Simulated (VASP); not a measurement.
Write the native input for VASP 6.6.1 that does the following.

- Task: single point
- Functional: PBE
- Potentials or basis: VASP PAW PBE potentials, release 64 (Ag)
- Cutoff: 500 eV
- k mesh: 14 × 14 × 14
- Occupations: gaussian, width 0.1 eV
- Spin: no spin polarisation
- Dipole correction: no
- Further INCAR settings: ALGO = Normal; EDIFF = 1e-06; NBANDS = 12

The structure of Ag lies in POSCAR:

```
Ag
1.0
    0.0000000000      2.0744659596      2.0744659596
    2.0744659596      0.0000000000      2.0744659596
    2.0744659596      2.0744659596      0.0000000000
Ag
1
Direct
    0.0000000000      0.0000000000      0.0000000000
```

The input as run:

INCAR

```
PREC = Accurate ; ENCUT = 500
EDIFF = 1E-6 ; ISMEAR = 0
SIGMA = 0.1 ; LREAL = F
LASPH = T ; NELM = 120
ALGO = Normal ; ISIF = 2
LWAVE = F ; LCHARG = F
GGA = PE ; NBANDS = 12
GGA_COMPAT = F
```

KPOINTS

```
Automatic mesh
0
Gamma
  14 14 14
```

Potentials or basis: VASP PAW PBE potentials, release 64 (Ag).

Launch:

```sh
$ cat potpaw_PBE.64/Ag/POTCAR > POTCAR
$ mpirun -np 1 vasp_std > vasp.out
```

Results of the run:

| Item | Value |
| --- | --- |
| Pressure | -0.1 GPa |
| Band gap on the k mesh | zero (an odd number of electrons rules out a gap without spin polarisation) |

It took 18 s on 1 thread of Intel Xeon 8481C, on a shared host, peak memory 0.15 GiB.
